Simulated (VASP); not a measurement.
# Zn (Im-3m) in VASP: a series of runs, part 2 of 2

VASP 6.6.1. Earlier steps stand in the parts before.

## Step 3: Single point, PBE (volume scaled by 0.97)

Input file INCAR:

```
SYSTEM = Zn
PREC = Accurate
ENCUT = 520
EDIFF = 1E-6
ISMEAR = -1
SIGMA = 0.05
LREAL = .False.
LASPH = .True.
NELM = 100
ALGO = Normal
ISIF = 2
LWAVE = .False.
LCHARG = .False.
GGA = PE
NBANDS = 12
```

Input file KPOINTS:

```
Automatic mesh
0
Gamma
  17 17 17
  0 0 0
```

Input file POSCAR:

```
Zn
1.0
   -1.5505705374      1.5505705374      1.5505705374
    1.5505705374     -1.5505705374      1.5505705374
    1.5505705374      1.5505705374     -1.5505705374
Zn
1
Direct
    0.0000000000      0.0000000000      0.0000000000
```

Potentials or basis: VASP PAW PBE potentials, release 64 (Zn).

Started as:

```console
$ cat potpaw_PBE.64/Zn/POTCAR > POTCAR
$ mpirun -np 1 vasp_std > vasp.out
```

OUTCAR:

```text
SYSTEM = Zn
   PREC = Accurate
   ENCUT = 520
   EDIFF = 1E-6
   ISMEAR = -1
   LREAL = .False.
   LASPH = .True.
   NELM = 100
   ISIF = 2
   GGA = PE

 ion  position               nearest neighbor table
   1  0.000  0.000  0.000-

  LATTYP: Found a body centered cubic cell.
 ALAT       =     3.1011410748

  Lattice vectors:

 A1 = (  -1.5505705374,   1.5505705374,   1.5505705374)
 A2 = (   1.5505705374,  -1.5505705374,   1.5505705374)
 A3 = (   1.5505705374,   1.5505705374,  -1.5505705374)

Analysis of symmetry for initial positions (statically):
=====================================================================
 Subroutine PRICEL returns:
 Original cell was already a primitive cell.

 Routine SETGRP: Setting up the symmetry group for a
 body centered cubic supercell.

 Subroutine GETGRP returns: Found 48 space group operations
 (whereof 48 operations were pure point group operations)
 out of a pool of 48 trial point group operations.

The static configuration has the point symmetry O_h .

Analysis of symmetry for dynamics (positions and initial velocities):
=====================================================================
 Subroutine PRICEL returns:
 Original cell was already a primitive cell.

 Routine SETGRP: Setting up the symmetry group for a
 body centered cubic supercell.

 Subroutine GETGRP returns: Found 48 space group operations
 (whereof 48 operations were pure point group operations)
 out of a pool of 48 trial point group operations.

The dynamic configuration has the point symmetry O_h .

 Subroutine INISYM returns: Found 48 space group operations
 (whereof 48 operations are pure point group operations),
 and found     1 'primitive' translations

----------------------------------------------------------------------------------------

                                     Primitive cell

  volume of cell :      14.9120

  direct lattice vectors                    reciprocal lattice vectors
    -1.550570537  1.550570537  1.550570537     0.000000000  0.322461951  0.322461951
     1.550570537 -1.550570537  1.550570537     0.322461951  0.000000000  0.322461951
     1.550570537  1.550570537 -1.550570537     0.322461951  0.322461951  0.000000000

  length of vectors
     2.685666951  2.685666951  2.685666951     0.456030064  0.456030064  0.456030064

  position of ions in fractional coordinates (direct lattice)
     0.000000000  0.000000000  0.000000000

  ion indices of the primitive-cell ions
   primitive index   ion index
                 1           1

----------------------------------------------------------------------------------------

 KPOINTS: Automatic mesh

Automatic generation of k-mesh.
 Grid dimensions read from file:
 generate k-points for:   17   17   17

 Generating k-lattice:

  Cartesian coordinates                     Fractional coordinates (reciprocal lattice)
     0.000000000  0.018968350  0.018968350     0.058823529  0.000000000  0.000000000
     0.018968350  0.000000000  0.018968350     0.000000000  0.058823529  0.000000000
     0.018968350  0.018968350  0.000000000     0.000000000  0.000000000  0.058823529

  Length of vectors
     0.026825298  0.026825298  0.026825298

  Shift w.r.t. Gamma in fractional coordinates (k-lattice)
     0.000000000  0.000000000  0.000000000

 Subroutine IBZKPT returns following result:
 ===========================================

 Found    165 irreducible k-points:

 Following reciprocal coordinates:
            Coordinates               Weight
  0.000000  0.000000  0.000000      1.000000
  0.058824  0.000000  0.000000     12.000000
  0.117647  0.000000  0.000000     12.000000
  0.176471  0.000000  0.000000     12.000000
  0.235294  0.000000  0.000000     12.000000
  0.294118  0.000000  0.000000     12.000000
[... 16 lines left out ...]
  0.411765  0.117647  0.000000     48.000000
  0.176471  0.176471  0.000000     24.000000
 [... further k-points ...]
   k-points           NKPTS =    165   k-points in BZ     NKDIM =    165   number of bands    NBANDS=     12
   number of dos      NEDOS =    301   number of ions     NIONS =      1
   total plane-waves  NPLWV =   8000
   dimension x,y,z NGX =    20 NGY =   20 NGZ =   20
   dimension x,y,z NGXF=    40 NGYF=   40 NGZF=   40
   ions per type =               1
   NGX,Y,Z   is equivalent  to a cutoff of  12.38, 12.38, 12.38 a.u.
   NGXF,Y,Z  is equivalent  to a cutoff of  24.76, 24.76, 24.76 a.u.
 SYSTEM =  Zn
   PREC   = accura    normal or accurate (medium, high low for compatibility)
   ISTART =      0    job   : 0-new  1-cont  2-samecut
   ICHARG =      2    charge: 1-file 2-atom 10-const
   ISPIN  =      1    spin polarized calculation?
   LNONCOLLINEAR =      F non collinear calculations
   LSORBIT =      F    spin-orbit coupling
   LASPH  =      T    aspherical Exc in radial PAW
   ENCUT  =  520.0 eV  38.22 Ry    6.18 a.u.   4.99  4.99  4.99*2*pi/ulx,y,z
   NELM   =    100;   NELMIN=  2; NELMDL= -5     # of ELM steps
   EDIFF  = 0.1E-05   stopping-criterion for ELM
   LREAL  =      F    real-space projection
   EDIFFG = 0.1E-04   stopping-criterion for IOM
   NSW    =      0    number of steps for IOM
   IBRION =     -1    ionic relax: 0-MD 1-quasi-New 2-CG
   NFREE  =      0    steps in history (QN), initial steepest desc. (CG)
   ISIF   =      2    stress and relaxation
   ISYM   =      2    0-nonsym 1-usesym 2-fastsym
   POTIM  = 0.5000    time-step for ionic-motion
   TEBEG  =    0.0;   TEEND  =   0.0 temperature during run
   PSTRESS=    0.0 pullay stress
   NELECT =      12.0000    total number of electrons
   NUPDOWN=      -1.0000    fix difference up-down
   EMIN   =  10.00;   EMAX   =-10.00  energy-range for DOS
   EFERMI =   0.00;   METHOD = LEGACY
   ISMEAR =    -1;   SIGMA  =   0.05  broadening in eV -4-tet -1-fermi 0-gaus
   EFERMI_NEDOS =   21; number of points for ismear=-14 and -15
   IALGO  =     38    algorithm
   IMIX   =      4    mixing-type and parameters
     AMIX     =   0.40;   BMIX     =  1.00
     AMIX_MAG =   1.60;   BMIX_MAG =  1.00
  volume/ion in A,a.u.               =      14.91       100.63
  Fermi-wavevector in a.u.,A,eV,Ry     =   1.522733  2.877548 31.548038  2.318715
  Thomas-Fermi vector in A             =   2.631272
   LORBIT       =      0    0 simple, 1 ext, 2 COOP (PROOUT), +10 PAW based schemes
   GGA     = PE    functional components
   LHFCALC =     F    Hartree Fock is set to
   AEXX    =    0.0000 exact exchange contribution
   IVDW    =     0    specifies the selected vdW correction
   LEPSILON=     F    determine dielectric tensor
   LRPA    =     F    only Hartree local field effects (RPA)
 non-spin polarized calculation
  energy-cutoff  :      520.00
  volume of cell :       14.91
 maximum number of plane-waves:       414
   NGX =  9   NGY =  9   NGZ =  9

 number of electron      12.0000017 magnetization

 Free energy of the ion-electron system (eV)
  ---------------------------------------------------
  ext. energy  EPLUGINS =         0.00000000
  ---------------------------------------------------
  free energy    TOTEN  =        -1.02198911 eV

  energy without entropy =       -1.01932623  energy(sigma->0) =       -1.02065767

 E-fermi :   3.3724     XC(G=0): -11.6700

 val. band max:        3.3698383497   @ k =  -0.4118  -0.4706   0.0588
 cond. band min:       3.3776819664   @ k =   0.3529   0.1765   0.1176
 fundamental gap:      0.0078436167
 Fermi energy:         3.3723689730

 k-point     1 :       0.0000    0.0000    0.0000
  band No.  band energies     occupation
      1      -7.2799      2.00000
      2      -4.5110      2.00000
      3      -4.5110      2.00000
      4      -4.5110      2.00000
      5      -3.9823      2.00000
      6      -3.9823      2.00000
      7      22.9036      0.00000
      8      22.9036      0.00000
      9      22.9036      0.00000
     10      24.3707      0.00000
     11      24.3707      0.00000
     12      24.3707      0.00000

 k-point     2 :       0.0588    0.0000    0.0000
  band No.  band energies     occupation
      1      -7.1678      2.00000
      2      -4.5220      2.00000
      3      -4.5086      2.00000
      4      -4.4838      2.00000
      5      -3.9928      2.00000
      6      -3.9816      2.00000
      7      21.2043      0.00000
      8      22.0240      0.00000
      9      22.3549      0.00000
     10      23.4288      0.00000
     11      23.5455      0.00000
     12      24.1549      0.00000
[... 316 lines left out ...]
 k-point    24 :       0.1765    0.1765    0.0000
  band No.  band energies     occupation
      1      -5.0636      2.00000
      2      -4.6158      2.00000
      3      -4.5176      2.00000
      4      -4.0886      2.00000
      5      -3.9450      2.00000
      6      -3.2848      2.00000
      7      11.3998      0.00000
      8      11.7346      0.00000
      9      16.6989      0.00000
     10      22.6005      0.00000
     11      23.4060      0.00000
     12      27.2711      0.00000

 [... further k-points ...]
[... 5 lines left out ...]
  --------------------------------------------------------------------------------------
  -------------------------------------------------------------------------------------
  Total        0.2307178      0.2307178      0.2307178     -0.0000000     -0.0000000     -0.0000000
  in kB       24.7888938     24.7888938     24.7888938     -0.0000000     -0.0000000     -0.0000000
  external PRESSURE =      24.7888938 kB  Pullay stress =       0.0000000 kB

 VOLUME and BASIS-vectors are now :
 -----------------------------------------------------------------------------
  energy-cutoff  :      520.00
  volume of cell :       14.91
      direct lattice vectors                 reciprocal lattice vectors
    -1.550570537  1.550570537  1.550570537     0.000000000  0.322461951  0.322461951
     1.550570537 -1.550570537  1.550570537     0.322461951  0.000000000  0.322461951
     1.550570537  1.550570537 -1.550570537     0.322461951  0.322461951  0.000000000

 POSITION                                       TOTAL-FORCE (eV/Angst)
 -----------------------------------------------------------------------------------
      0.00000      0.00000      0.00000        -0.000000     -0.000000      0.000000
 -----------------------------------------------------------------------------------
    total drift:                                0.000000     -0.000000      0.000000

  FREE ENERGIE OF THE ION-ELECTRON SYSTEM (eV)
  ---------------------------------------------------
  free  energy   TOTEN  =        -1.0219891106 eV

  energy  without entropy=       -1.0193262311  energy(sigma->0) =       -1.02065767
```

OSZICAR:

```text
N       E                     dE             d eps       ncg     rms          rms(c)
DAV:   1     0.417918894412E+02    0.41792E+02   -0.65414E+03  4096   0.159E+03
DAV:   2     0.100997558862E+00   -0.41691E+02   -0.39214E+02  4104   0.212E+02
DAV:   3    -0.112120763185E+01   -0.12222E+01   -0.12204E+01  4596   0.360E+01
DAV:   4    -0.112400830424E+01   -0.28007E-02   -0.28005E-02  4432   0.168E+00
DAV:   5    -0.112401037010E+01   -0.20659E-05   -0.20656E-05  4416   0.446E-02    0.296E+00
DAV:   6    -0.102967085591E+01    0.94340E-01   -0.49223E-01  4460   0.142E+01    0.224E+00
DAV:   7    -0.102435575101E+01    0.53151E-02   -0.90495E-03  4204   0.186E+00    0.113E+00
DAV:   8    -0.102198268545E+01    0.23731E-02   -0.11676E-03  4960   0.497E-01    0.372E-02
DAV:   9    -0.102198919593E+01   -0.65105E-05   -0.81992E-05  5460   0.126E-01    0.217E-02
DAV:  10    -0.102198911064E+01    0.85292E-07   -0.55499E-06  4204   0.382E-02
   1 F= -.10219891E+01 E0= -.10206577E+01  d E =-.266288E-02
```

stdout:

```text
POSCAR found type information on POSCAR Zn
 POSCAR found :  1 types and       1 ions
 scaLAPACK will be used
 LDA part: xc-table for (Slater+PW92), standard interpolation
 POSCAR, INCAR and KPOINTS ok, starting setup
 FFT: planning ... GRIDC
 FFT: planning ... GRID_SOFT
 FFT: planning ... GRID
 WAVECAR not read
 entering main loop
```

Run time: 15 s. Hardware: 1 thread of Intel Xeon Platinum 8259CL at 2.50GHz (Skylake/Cascade Lake), shared host; peak memory 0.14 GiB.

What came out:

```yaml
Free_energy: -1.0220 eV
Pressure: 2.5 GPa
Band_gap_on_the_k_mesh: zero (band 6 reaches 7.02 eV, above the bottom of band 7 at 2.47 eV)
```

Caveat: the cell differs from its parent crystal (volume scaled by 0.97).

## Step 4: Single point, PBE (volume scaled by 1.03)

Edit INCAR of step 3 so:

```diff
@@ -3,3 +3,3 @@
 ENCUT = 520
-EDIFF = 1E-6
+EDIFF = 1E-7
 ISMEAR = -1
@@ -8,3 +8,3 @@
 LASPH = .True.
-NELM = 100
+NELM = 60
 ALGO = Normal
```

Input file KPOINTS:

```
regular mesh
0
Gamma
  17 17 17
  0 0 0
```

Input file POSCAR:

```
Zn
1.0
   -1.5819036366      1.5819036366      1.5819036366
    1.5819036366     -1.5819036366      1.5819036366
    1.5819036366      1.5819036366     -1.5819036366
Zn
1
Direct
    0.0000000000      0.0000000000      0.0000000000
```

Started as:

```console
$ cat potpaw_PBE.64/Zn/POTCAR > POTCAR
$ mpirun -np 1 vasp_std > vasp.out
```

It took 26 s on 1 thread of Intel Xeon Platinum 8259CL at 2.50GHz (Skylake/Cascade Lake), shared host; peak memory 0.14 GiB.

It converged, with:

```
Free energy            : -1.0238 eV
Pressure               : -1.6 GPa
Band gap on the k mesh : zero (band 6 reaches 6.43 eV, above the bottom of band 7 at 1.93 eV)
```

Levels at points of the mesh, in eV from the Fermi level:
| k point | band 2 | band 3 | band 4 | band 5 | band 6 | band 7 | band 8 | band 9 | band 10 | band 11 |
| --- | --- | --- | --- | --- | --- | --- | --- | --- | --- | --- |
| (0.00, 0.00, 0.00) | -7.66 | -7.66 | -7.66 | -7.19 | -7.19 | 18.59 | 18.59 | 18.59 | 20.53 | 20.53 |

Caveat: the cell differs from its parent crystal (volume scaled by 1.03).

## Step 5: Single point, PBE (volume scaled by 1.06)

Input file INCAR:

```
  PREC = Accurate
  ENCUT = 520
  EDIFF = 1E-6
  ISMEAR = -1
  SIGMA = 0.05
  LREAL = F
  LASPH = T
  NELM = 80
  ALGO = Normal
  ISIF = 2
  LWAVE = F
  LCHARG = T
  GGA = PE
  LELF = T
  LVHAR = T
  NBANDS = 12
```

Input file KPOINTS:

```
regular mesh
0
Gamma
  17 17 17
```

Input file POSCAR:

```
Zn
1.0
   -1.5971151817      1.5971151817      1.5971151817
    1.5971151817     -1.5971151817      1.5971151817
    1.5971151817      1.5971151817     -1.5971151817
Zn
1
Direct
    0.0000000000      0.0000000000      0.0000000000
```

Started as:

```console
$ cat potpaw_PBE.64/Zn/POTCAR > POTCAR
$ mpirun -np 1 vasp_std > vasp.out
```

Run time: 29 s. Hardware: 1 thread of Intel Xeon Platinum 8259CL at 2.50GHz (Skylake/Cascade Lake), shared host; peak memory 0.16 GiB.

Results (log left out):

```
Free energy            : -1.0172 eV
Pressure               : -3.0 GPa
Band gap on the k mesh : zero (band 6 reaches 6.15 eV, above the bottom of band 7 at 1.68 eV)
```

Levels at points of the mesh, in eV from the Fermi level:
```tsv
k point	band 3	band 4	band 5	band 6	band 7	band 8	band 9	band 10
(0.00, 0.00, 0.00)	-7.56	-7.56	-7.11	-7.11	18.15	18.15	18.15	20.30
```

Caveat: the cell differs from its parent crystal (volume scaled by 1.06).

## Step 6: Relaxation of cell and atoms, PBE

This run uses another cell than the first one, of 13.32 Å³/atom, 0.921 times its volume.

Input file INCAR:

```
PREC = Accurate
ENCUT = 600
EDIFF = 1E-6
ISMEAR = -1
SIGMA = 0.05
LREAL = False
LASPH = True
NELM = 80
ALGO = Normal
ISIF = 3
LWAVE = False
LCHARG = False
GGA = PE
IBRION = 2
NSW = 100
EDIFFG = -0.005
```

KPOINTS is that of step 5.

Input file POSCAR:

```
Zn
1.0
   -1.4931222287      1.4931222287      1.4931222287
    1.4931222287     -1.4931222287      1.4931222287
    1.4931222287      1.4931222287     -1.4931222287
Zn
1
Direct
    0.0000000000      0.0000000000      0.0000000000
```

Potentials or basis: VASP PAW PBE potentials, release 64 (Zn).

Started as:

```console
$ cat potpaw_PBE.64/Zn/POTCAR > POTCAR
$ mpirun -np 1 vasp_std > vasp.out
```

It took 81 s on 1 thread of Intel Xeon Platinum 8259CL at 2.50GHz (Skylake/Cascade Lake), shared host; peak memory 0.16 GiB.

The run converged. Its results:

* Free energy: -1.0249 eV
* Relaxed volume: 15.44 Å³/atom
* Relaxed cell: a = 2.717 Å, b = 2.717 Å, c = 2.717 Å, α = 109.47°, β = 109.47°, γ = 109.47°
* Space group after relaxing (to 0.05 Å): Im-3m (No. 229)
* Energy gained by relaxing: 77.8 meV/atom
* Ionic steps: 5
* Pressure after relaxing: 0.0 GPa
* Band gap on the k mesh: zero (band 6 reaches 6.68 eV, above the bottom of band 7 at 2.15 eV)

Step by step:
| step | energy change (eV) | largest force (eV/Å) | pressure (GPa) | volume (Å³) |
| --- | --- | --- | --- | --- |
| 1 | 0.0000 | 0.0000 | 13.80 | 13.32 |
| 2 | -0.0772 | 0.0000 | -0.87 | 15.65 |
| 3 | -0.0778 | 0.0000 | 0.11 | 15.41 |
| 4 | -0.0778 | 0.0000 | -0.09 | 15.46 |
| 5 | -0.0778 | 0.0000 | -0.01 | 15.44 |

Final structure:
```cif
data_structure
_symmetry_space_group_name_H-M 'P 1'
_symmetry_Int_Tables_number 1
_cell_length_a 2.7168
_cell_length_b 2.7168
_cell_length_c 2.7168
_cell_angle_alpha 109.471
_cell_angle_beta 109.471
_cell_angle_gamma 109.471
_cell_volume 15.44
loop_
_atom_site_label
_atom_site_type_symbol
_atom_site_fract_x
_atom_site_fract_y
_atom_site_fract_z
_atom_site_occupancy
Zn1 Zn 0.00000 0.00000 0.00000 1
```

Levels at points of the mesh, in eV from the Fermi level:
```tsv
k point	band 4	band 5	band 6	band 7	band 8	band 9
(0.00, 0.00, 0.00)	-7.75	-7.26	-7.26	18.98	18.98	18.98
```

Caveat: the volume moved by over 15 % at a fixed basis, so the end points are rough.

## Step 7: Overview

```csv
task,cell,cutoff (eV),gap on the mesh (eV),pressure (GPa)
single point,"a = 2.658 Å, angles 109.5°, 1 atom",520,none,5.0
single point,"a = 2.686 Å, angles 109.5°, 1 atom",520,none,2.5
single point,"a = 2.740 Å, angles 109.5°, 1 atom",520,none,-1.6
single point,"a = 2.766 Å, angles 109.5°, 1 atom",520,none,-3.0
relaxation of cell and atoms,"relaxed from a = 2.586 Å, angles 109.5°, 1 atom",600,none,0.0
```

Alike in all rows: level PBE; potentials or basis VASP PAW PBE potentials, release 64 (Zn); no spin polarisation; k mesh 17 × 17 × 17; smearing fermi-dirac 0.05 eV.

Caveats: the volume moved by over 15 % at a fixed basis, so the end points are rough (some runs).

Absolute energies hang on the potentials; compare differences alone.
